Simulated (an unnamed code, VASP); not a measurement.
**Sb3Se2 in VASP and in the unnamed code**

```
CELL_PARAMETERS angstrom
4.13795 0.00000 0.00000
-2.06898 3.58357 0.00000
0.00000 0.00000 9.80492
ATOMIC_POSITIONS crystal
Sb 0.00000 0.00000 0.50000
Sb 0.66667 0.33333 0.91515
Sb 0.33333 0.66667 0.08485
Se 0.66667 0.33333 0.33325
Se 0.33333 0.66667 0.66675
```

Change from the starting cell: species swapped into the In2Se3 type (C2/m, No. 12).

Alike in both runs: task relaxation of cell and atoms; functional PBE; k mesh 12 × 12 × 4; occupations gaussian, width 0.1 eV; no spin polarisation.

|  | VASP | unnamed code |
| --- | --- | --- |
| version | VASP 6.6.1 | unnamed code |
| potentials or method | VASP PAW PBE potentials, release 64 (Sb, Se) | scalar-relativistic, plane waves, PAW |
| plane-wave cutoff (eV) | 500 | 420 |
| valence electrons in the cell | 27 | 77 |

|  | VASP | unnamed code | unnamed code less VASP |
| --- | --- | --- | --- |
| gap on the k mesh at the Fermi level, each at its own relaxed structure (eV) | none | none | - |
| relaxed volume (Å³/atom) | 28.97 | 29.04 | +0.077 |
| relaxed length of the cell vector where the two differ most in proportion (Å) | 10.072 | 10.093 | +0.0203 |

A gap of «none» marks a metal or a gap that the smearing closes. VASP's potentials hold 27 valence electrons a cell and the unnamed code's 77, so a difference there can come from the potentials and not from the codes.

Neither program's run includes spin-orbit coupling.

Run times:

- unnamed code: 88 s of wall time on 1 thread of an Intel Xeon 6975P-C (Granite Rapids), started by `dft run input.yaml --threads 1 --pin off --max-ram 2560MiB --backend cpu --events-out ev --progress --plain --runs-dir out`.

Each time is that of a single run on a host shared with other jobs, which can slow it. The unnamed code's time covers its whole relaxation, of 6 steps. The unnamed code was a development build. These times show the scale of the cost.
